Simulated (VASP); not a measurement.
Ru:

```xyz
2
Lattice="2.7058 0.0000 0.0000 -1.3529 2.3433 0.0000 0.0000 0.0000 4.2819" Properties=species:S:1:pos:R:3 pbc="T T T"
Ru    0.0000    1.5622    1.0705
Ru    1.3529    0.7811    3.2114
```

Base run:

- Program: VASP 6.6.1
- Functional: RPBE
- Potentials or basis: VASP PAW PBE potentials, release 64 (Ru_pv)
- Cutoff: 520 eV
- k mesh: 12 × 12 × 7, shifted
- Occupations: methfessel-paxton, width 0.05 eV
- Spin: no spin polarisation

Its results: band gap on the k mesh zero (bands 14 and 15 overlap by 3.04 eV); pressure 8.9 GPa.

Question: The run is repeated on the same cell with these changes: functional from RPBE to PBE. What comes out?

Answer: Band gap on the k mesh zero (bands 14 and 15 overlap by 3.04 eV); pressure 4.4 GPa.

PBE binds more tightly than RPBE, so the same cell stands under less pressure.

Caveats: the cell stands under pressure; the PAW data sets were made with another functional, which shifts forces and pressure a little (at least some runs).

Wall time of the runs with 2 atoms in the input: RPBE single point, 3.7 min; PBE single point, 3.9 min. They ran on one MPI rank of Intel Xeon 6975P-C (Granite Rapids). Launch command: `mpirun -np 1 vasp_std > vasp.out`. This isn't a like-for-like benchmark. The hosts were shared with other jobs, which can slow a run.
